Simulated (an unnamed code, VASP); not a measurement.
## One calculation of Ga2SeS, two programs

File INCAR:

```
SYSTEM = Ga2SeS
PREC = Accurate
ENCUT = 500
EDIFF = 1E-6
ISMEAR = 0
SIGMA = 0.05
LREAL = .FALSE.
LASPH = .TRUE.
NELM = 120
ALGO = Normal
ISIF = 2
LWAVE = .FALSE.
LCHARG = .FALSE.
NBANDS = 48
GGA_COMPAT = .FALSE.
```

File KPOINTS:

```
Automatic mesh
0
G
  9 9 2
  0 0 0
```

The input POSCAR:

```
Ga2SeS
1.0
    3.6247067120      0.0000000000      0.0000000000
   -1.8123533560      3.1390880939      0.0000000000
    0.0000000000      0.0000000000     15.4838738876
Ga Se S
4 2 2
Direct
    0.2230444752      0.6667964623      0.3201595637
    0.7685306959      0.3163538799      0.6798404363
    0.7716692648      0.3339846220      0.8352664845
    0.2286581373      0.6666701822      0.1647335155
    0.5570461399      0.3331534289      0.3978463794
    0.4503732141      0.6816852791      0.6021536206
    0.4360126377      0.6653147148      0.9021282674
    0.5633218315      0.3333542235      0.0978717326
```

Input for the unnamed code:

```yaml
crystal:
  lattice:
    - [3.624706712, 0.0, 0.0]
    - [-1.812353356, 3.1390880939, 0.0]
    - [0.0, 0.0, 15.4838738876]
  atoms:
    - { symbol: Ga, position: [0.2230444752, 0.6667964623, 0.3201595637] }
    - { symbol: Ga, position: [0.7685306959, 0.3163538799, 0.6798404363] }
    - { symbol: Ga, position: [0.7716692648, 0.333984622, 0.8352664845] }
    - { symbol: Ga, position: [0.2286581373, 0.6666701822, 0.1647335155] }
    - { symbol: Se, position: [0.5570461399, 0.3331534289, 0.3978463794] }
    - { symbol: Se, position: [0.4503732141, 0.6816852791, 0.6021536206] }
    - { symbol: S, position: [0.4360126377, 0.6653147148, 0.9021282674] }
    - { symbol: S, position: [0.5633218315, 0.3333542235, 0.0978717326] }
basis:
  ecutwfc: 420
kpoints:
  mp_grid: { grid: [9, 9, 2] }
hamiltonian:
  xc: lda
scf:
  occupations: { method: gaussian, width: 0.05 }
output:
  forces: true
  stress: true
  eigenvalues: true
  write_density: true
  write_potential: true
  elf: true
  volumetric_format: npy
```

Change from the starting cell: mode 4 frozen in at -0.400 Å and mode 16 at -0.053 Å (largest displacements).

Alike in both runs: task single point; functional LDA; k mesh 9 × 9 × 2; occupations gaussian, width 0.05 eV; no spin polarisation.

```csv
,VASP,unnamed code
version,VASP 6.6.1,unnamed code
potentials or method,"VASP PAW LDA potentials, release 64 (Ga_d, Se, S), cutoff 500 eV","scalar-relativistic, plane waves, PAW"
valence electrons in the cell,76,96
```

VASP gave:

| Quantity | Value |
| --- | --- |
| gap on the k mesh at the Fermi level (eV) | 1.14 |
| least direct gap on the mesh (eV) | 1.17 |
| pressure (GPa) | 0.4 |
| traceless stress, the component that is largest in VASP (GPa) | 0.86 |
| rms of the force components (eV/Å) | 0.219 |

**Question.** Which values does the unnamed code return?

**Answer.** gap on the k mesh at the Fermi level (eV): 1.14; least direct gap on the mesh (eV): 1.15; pressure (GPa): 0.3; traceless stress, the component that is largest in VASP (GPa): 0.84; rms of the force components (eV/Å): 0.215.

LDA's correlation is that of Perdew and Zunger in VASP and of Perdew and Wang (1992) in the unnamed code. Atom by atom the forces differ by 0.016 eV/Å (rms over components). VASP's potentials hold 76 valence electrons a cell and the unnamed code's 96, so a difference there can come from the potentials and not from the codes.

Time and hardware:

|  | unnamed code | VASP |
| --- | --- | --- |
| wall time | 32 s | not given |
| run on | 2 threads | 1 core |
| processor | Intel Xeon 6975P-C (Granite Rapids) | Intel Xeon Platinum 8488C (Sapphire Rapids) |
| launch command | `dft run input.yaml --threads 2 --pin off --max-ram 4096MiB --backend cpu --events-out ev --progress --plain --runs-dir out` | `mpirun -np 1 vasp_std > vasp.out` |

Each time is that of a single run on a shared host, so it is rough. A run may also have computed things that aren't shown. The unnamed code was a development build. These times show the scale of the cost.
